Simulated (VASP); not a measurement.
# CsH (Pm-3m) in VASP: notebook, part 2 of 2

VASP 6.6.1.

## Step 3: Relaxation of cell and atoms, r2SCAN, target pressure -2 GPa, at which the enthalpy is minimised

This run uses another cell than the first one, of 27.84 Å³/atom.

File POSCAR:

```
CsH
1.0
    3.8184085400      0.0000000000      0.0000000000
    0.0000000000      3.8184085400      0.0000000000
    0.0000000000      0.0000000000      3.8184085400
Cs H
1 1
Direct
    0.0000000000      0.0000000000      0.0000000000
    0.5000000000      0.5000000000      0.5000000000
```

File INCAR.step1:

```
SYSTEM = CsH
ALGO     = Normal         ! electronic algorithm
EDIFF    = 1E-5           ! SCF threshold, eV
EDIFFG   = -0.005         ! ionic threshold
ENCUT    = 550            ! plane-wave cutoff, eV
GGA      = PE             ! functional
GGA_COMPAT= .FALSE.      
IBRION   = 2              ! ionic algorithm
ISIF     = 3              ! what is computed and relaxed
ISMEAR   = 0              ! smearing method
LASPH    = .TRUE.         ! aspherical terms in the spheres
LCHARG   = .FALSE.        ! write CHGCAR
LREAL    = .FALSE.        ! projectors in reciprocal space
LWAVE    = .TRUE.         ! write WAVECAR
NELM     = 120            ! most SCF steps
NELMIN   = 4            
NSW      = 100            ! ionic steps
PREC     = Accurate       ! precision mode
SIGMA    = 0.01           ! smearing width, eV
```

File INCAR.step2:

```
SYSTEM = CsH
ALGO     = Normal         ! electronic algorithm
EDIFF    = 1E-7           ! SCF threshold, eV
EDIFFG   = -0.002         ! ionic threshold
ENCUT    = 550            ! plane-wave cutoff, eV
GGA_COMPAT= .FALSE.      
IBRION   = 2              ! ionic algorithm
ISIF     = 3              ! what is computed and relaxed
ISMEAR   = 0              ! smearing method
ISTART   = 1            
LASPH    = .TRUE.         ! aspherical terms in the spheres
LCHARG   = .FALSE.        ! write CHGCAR
LMIXTAU  = .TRUE.       
LREAL    = .FALSE.        ! projectors in reciprocal space
LWAVE    = .FALSE.        ! write WAVECAR
METAGGA  = R2SCAN         ! meta-GGA
NELM     = 120            ! most SCF steps
NELMIN   = 4            
NSW      = 100            ! ionic steps
PREC     = Accurate       ! precision mode
PSTRESS  = -20.0        
SIGMA    = 0.01           ! smearing width, eV
```

File KPOINTS:

```
k-points
0
G
  6 6 6
  0 0 0
```

Potentials or basis: VASP PAW PBE potentials, release 64 (Cs_sv, H).

Started as:

```console
$ cat potpaw_PBE.64/Cs_sv/POTCAR potpaw_PBE.64/H/POTCAR > POTCAR
$ cp INCAR.step1 INCAR
$ mpirun -np 1 vasp_std > vasp.out
$ cp INCAR.step2 INCAR
$ mpirun -np 1 vasp_std > vasp.out
```

OUTCAR:

```text
SYSTEM = CsH
   EDIFF = 1E-7
   EDIFFG = -0.002
   ENCUT = 550
   IBRION = 2
   ISIF = 3
   ISMEAR = 0
   ISTART = 1
   LASPH = .TRUE.
   LREAL = .FALSE.
   METAGGA = R2SCAN
   NELM = 120
   NELMIN = 4
   NSW = 100
   PREC = Accurate
   PSTRESS = -20.0

 ion  position               nearest neighbor table
   1  0.000  0.000  0.000-
   2  0.500  0.500  0.500-

  LATTYP: Found a simple cubic cell.
 ALAT       =     3.8184085400

  Lattice vectors:

 A1 = (   3.8184085400,   0.0000000000,   0.0000000000)
 A2 = (   0.0000000000,   3.8184085400,   0.0000000000)
 A3 = (   0.0000000000,   0.0000000000,   3.8184085400)

Analysis of symmetry for initial positions (statically):
=====================================================================
 Subroutine PRICEL returns:
 Original cell was already a primitive cell.

 Routine SETGRP: Setting up the symmetry group for a
 simple cubic supercell.

[... 207 lines left out ...]
 fundamental gap:      3.0874580354
 Fermi energy:         0.3483410075

 k-point     1 :       0.0000    0.0000    0.0000
  band No.  band energies     occupation
      1     -22.2284      2.00000
      2      -8.0090      2.00000
      3      -8.0090      2.00000
      4      -8.0090      2.00000
      5      -1.5671      2.00000
      6       4.0956      0.00000
      7       4.0956      0.00000
      8       7.8572      0.00000
      9       9.9633      0.00000
[... 339 lines left out ...]
--------------------------------------- Ionic step        5  -------------------------------------------

 number of electron       9.9999995 magnetization

 Free energy of the ion-electron system (eV)
  ---------------------------------------------------
  ext. energy  EPLUGINS =         0.00000000
  ---------------------------------------------------
  free energy    TOTEN  =       -28.83967274 eV

  energy without entropy =      -28.83967274  energy(sigma->0) =      -28.83967274

 E-fermi :  -0.2429     XC(G=0):  -7.2979

 val. band max:       -0.2868745053   @ k =   0.5000   0.5000   0.5000
 cond. band min:       2.4283580916   @ k =   0.5000   0.0000   0.0000
 fundamental gap:      2.7152325969
 Fermi energy:        -0.2429118955

 k-point     1 :       0.0000    0.0000    0.0000
  band No.  band energies     occupation
      1     -23.0344      2.00000
      2      -9.0720      2.00000
      3      -9.0720      2.00000
      4      -9.0720      2.00000
      5      -1.9961      2.00000
      6       3.4523      0.00000
      7       3.4523      0.00000
      8       5.8930      0.00000
      9       8.3051      0.00000
[... 259 lines left out ...]
  energy  without entropy=      -28.8396727444  energy(sigma->0) =      -28.83967274

  enthalpy is  TOTEN    =       -29.7248517590 eV   P V=       -0.8851790146

 reached required accuracy - stopping structural energy minimisation
```

Wall time 3.8 min (1 thread of Intel Xeon (Emerald Rapids), shared host); peak memory 0.18 GiB.

What came out:

- Free energy: -28.8397 eV
- Relaxed volume: 35.46 Å³/atom
- Relaxed cell: a = 4.139 Å, b = 4.139 Å, c = 4.139 Å, α = 90.00°, β = 90.00°, γ = 90.00°
- Space group after relaxing (to 0.1 Å): Pm-3m (No. 221)
- Energy change on relaxing (the run minimises the enthalpy): +58.5 meV/atom
- Ionic steps: 5
- Pressure after relaxing: -2.0 GPa
- Band gap on the k mesh: 2.72 eV (least direct gap 3.18 eV)

Step by step:
```tsv
step	energy change (eV)	largest force (eV/Å)	pressure (GPa)	volume (Å³)
1	0.0000	0.0000	0.02	55.67
2	0.0056	0.0000	-0.62	58.56
3	0.0645	0.0000	-1.67	66.35
4	0.0990	0.0000	-1.90	69.43
5	0.1170	0.0000	-2.00	70.91
```

Final structure:
```cif
data_structure
_symmetry_space_group_name_H-M 'P 1'
_symmetry_Int_Tables_number 1
_cell_length_a 4.1391
_cell_length_b 4.1391
_cell_length_c 4.1391
_cell_angle_alpha 90.000
_cell_angle_beta 90.000
_cell_angle_gamma 90.000
_cell_volume 70.91
loop_
_atom_site_label
_atom_site_type_symbol
_atom_site_fract_x
_atom_site_fract_y
_atom_site_fract_z
_atom_site_occupancy
Cs1 Cs 0.00000 0.00000 0.00000 1
H1 H 0.50000 0.50000 0.50000 1
```

Levels at points of the mesh, in eV from the valence-band top:
```tsv
k point	band 2	band 3	band 4	band 5	band 6	band 7	band 8	band 9
(0.00, 0.00, 0.00)	-8.79	-8.79	-8.79	-1.71	3.74	3.74	6.18	8.59
(0.50, 0.00, 0.00)	-9.60	-8.71	-8.71	-0.46	2.72	4.37	6.02	6.02
(0.50, 0.50, 0.00)	-9.45	-9.45	-8.64	-0.88	4.42	5.97	6.17	6.17
(0.50, 0.50, 0.50)	-9.34	-9.34	-9.34	0.00	3.22	3.22	3.22	10.24
```

Caveat: the cell is relaxed towards a set pressure, so the run minimises the enthalpy, not the energy; the volume moved by over 15 % at a fixed basis, so the end points are rough; the PAW data sets were made with another functional, which shifts forces and pressure a little; spin-orbit coupling is left out, which moves the levels of the heavy elements. A k mesh can miss the band edges.

## Step 4: Single point, r2SCAN

This run uses another cell than the first one, of 35.67 Å³/atom.

File POSCAR:

```
CsH
1.0
    4.1473777624      0.0000000000      0.0000000000
    0.0000000000      4.1473777624      0.0000000000
    0.0000000000      0.0000000000      4.1473777624
Cs H
1 1
Direct
    0.0000000000      0.0000000000      0.0000000000
    0.5000000000      0.5000000000      0.5000000000
```

File INCAR.step1:

```
PREC = Accurate
ENCUT = 550
ISMEAR = 0
SIGMA = 0.01
LREAL = False
LASPH = True
NELM = 120
NBANDS = 12
GGA = PE
ALGO = Normal
EDIFF = 1E-5
LWAVE = True
LCHARG = False
GGA_COMPAT = False
```

File INCAR.step2:

```
PREC = Accurate
ENCUT = 550
EDIFF = 1E-6
ISMEAR = 0
SIGMA = 0.01
LREAL = False
LASPH = True
NELM = 120
ALGO = Normal
ISIF = 2
LWAVE = False
LCHARG = False
METAGGA = R2SCAN
LMIXTAU = True
NBANDS = 12
ISTART = 1
GGA_COMPAT = False
```

File KPOINTS:

```
regular mesh
0
Gamma
  6 6 6
```

Started as:

```console
$ cat potpaw_PBE.64/Cs_sv/POTCAR potpaw_PBE.64/H/POTCAR > POTCAR
$ cp INCAR.step1 INCAR
$ mpirun -np 1 vasp_std > vasp.out
$ cp INCAR.step2 INCAR
$ mpirun -np 1 vasp_std > vasp.out
```

It took 62 s on 1 thread of Intel Xeon 8481C, shared host; peak memory 0.18 GiB.

It converged, with:

```
Free energy            : -28.8389 eV
Pressure               : -2.0 GPa
Band gap on the k mesh : 2.71 eV (least direct gap 3.17 eV)
```

Levels at points of the mesh, in eV from the valence-band top:
```csv
k point,band 2,band 3,band 4,band 5,band 6,band 7,band 8,band 9
"(0.00, 0.00, 0.00)",-8.80,-8.80,-8.80,-1.70,3.74,3.74,6.14,8.56
"(0.50, 0.00, 0.00)",-9.60,-8.72,-8.72,-0.46,2.71,4.36,6.00,6.00
"(0.50, 0.50, 0.00)",-9.46,-9.46,-8.65,-0.87,4.40,5.95,6.14,6.14
"(0.50, 0.50, 0.50)",-9.35,-9.35,-9.35,0.00,3.22,3.22,3.22,10.09
```

Caveat: the PAW data sets were made with another functional, which shifts forces and pressure a little; spin-orbit coupling is left out, which moves the levels of the heavy elements.

## Step 5: Single point, r2SCAN

This run uses another cell than the first one, of 35.67 Å³/atom.

POSCAR is that of step 4.

File INCAR.step1:

```
SYSTEM = CsH
PREC = Accurate ; ENCUT = 550
ISMEAR = 0 ; SIGMA = 0.01
LREAL = .False. ; LASPH = .True.
NELM = 120 ; NBANDS = 12
GGA = PE ; ALGO = Normal
EDIFF = 1E-5 ; LWAVE = .True.
LCHARG = .False. ; GGA_COMPAT = .False.
```

File INCAR.step2:

```
SYSTEM = CsH
PREC = Accurate ; ENCUT = 550
EDIFF = 1E-6 ; ISMEAR = 0
SIGMA = 0.01 ; LREAL = .False.
LASPH = .True. ; NELM = 120
ALGO = Normal ; ISIF = 2
LWAVE = .False. ; LCHARG = .False.
METAGGA = R2SCAN ; LMIXTAU = .True.
NBANDS = 12 ; ISTART = 1
GGA_COMPAT = .False.
```

File KPOINTS:

```
Automatic mesh
0
Gamma
  6 6 6
  0 0 0
```

Started as:

```console
$ cat potpaw_PBE.64/Cs_sv/POTCAR potpaw_PBE.64/H/POTCAR > POTCAR
$ cp INCAR.step1 INCAR
$ mpirun -np 1 vasp_std > vasp.out
$ cp INCAR.step2 INCAR
$ mpirun -np 1 vasp_std > vasp.out
```

Wall time 53 s (1 thread of Intel Xeon 8481C, shared host); peak memory 0.18 GiB.

The run converged. Its results:

```yaml
Free_energy: -28.8389 eV
Pressure: -2.0 GPa
Band_gap_on_the_k_mesh: 2.71 eV (least direct gap 3.17 eV)
```

Levels at points of the mesh, in eV from the valence-band top:
```
           k point  band 3  band 4  band 5  band 6  band 7  band 8
(0.00, 0.00, 0.00)   -8.80   -8.80   -1.70    3.74    3.74    6.14
(0.50, 0.00, 0.00)   -8.72   -8.72   -0.46    2.71    4.36    6.00
(0.50, 0.50, 0.00)   -9.46   -8.65   -0.87    4.40    5.95    6.14
(0.50, 0.50, 0.50)   -9.35   -9.35    0.00    3.22    3.22    3.22
```

Caveat: the PAW data sets were made with another functional, which shifts forces and pressure a little; spin-orbit coupling is left out, which moves the levels of the heavy elements. A k mesh can miss the band edges.

## Step 6: Summary

```csv
task,cell,gap on the mesh (eV),pressure (GPa)
single point,"a = 3.487 Å, 2 atoms",2.75,7.3
relaxation of cell and atoms,"relaxed to -2 GPa from a = 3.818 Å, 2 atoms",2.72,-2.0
single point,"a = 4.147 Å, 2 atoms",2.71,-2.0
```

Alike in all rows: level r2SCAN; potentials or basis VASP PAW PBE potentials, release 64 (Cs_sv, H); no spin polarisation; k mesh 6 × 6 × 6; cutoff (eV) 550; smearing gaussian 0.01 eV.

Caveats: the PAW data sets were made with another functional, which shifts forces and pressure a little; spin-orbit coupling is left out, which moves the levels of the heavy elements; the cell stands under pressure (at least some runs); the cell is relaxed towards a set pressure, so the run minimises the enthalpy, not the energy (at least some runs); the volume moved by over 15 % at a fixed basis, so the end points are rough (at least some runs).

Absolute energies hang on the potentials; compare differences alone.
